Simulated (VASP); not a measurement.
**CaF3: single point with r2SCAN**

Crystal: CaF3.

```
Ca F
1.0
    -1.88344    1.88344    3.19560
     1.88344   -1.88344    3.19560
     1.88344    1.88344   -3.19560
Ca F
1 3
Direct
  0.00000 0.00000 0.00000
  0.75000 0.25000 0.50000
  0.25000 0.75000 0.50000
  0.50000 0.50000 0.00000
```

```yaml
Program: VASP 6.6.1
Task: single point
Functional: r2SCAN
Potentials_or_basis: VASP PAW PBE potentials, release 64 (Ca_sv, F)
Cutoff: 520 eV
k_mesh: 9 × 9 × 9
Occupations: methfessel-paxton, width 0.1 eV
Spin: no spin polarisation
Dipole_correction: no
Further_INCAR_settings: ALGO = Normal; EDIFF = 1e-06; NBANDS = 24
```

* Pressure: -1.1 GPa
* Band gap on the k mesh: zero (an odd number of electrons rules out a gap without spin polarisation)

Stress tensor (GPa, compression positive):
```
-0.92  0.00  0.00
 0.00 -0.92  0.00
 0.00  0.00 -1.58
```

Levels at points of the mesh, in eV from the Fermi level:
| k point | band 13 | band 14 | band 15 | band 16 | band 17 | band 18 | band 19 | band 20 |
| --- | --- | --- | --- | --- | --- | --- | --- | --- |
| (0.00, 0.00, 0.00) | -1.69 | -0.01 | 0.03 | 0.03 | 8.99 | 9.84 | 10.14 | 10.44 |

Run time: 2.1 min on 1 thread of Intel(R) Xeon(R) 6975P-C (Granite Rapids) (shared host), peak memory 0.23 GiB.

Caveat: the PAW data sets were made with another functional, which shifts forces and pressure a little; an odd number of electrons without spin polarisation forces a metal; a magnetic or distorted state may lie lower.
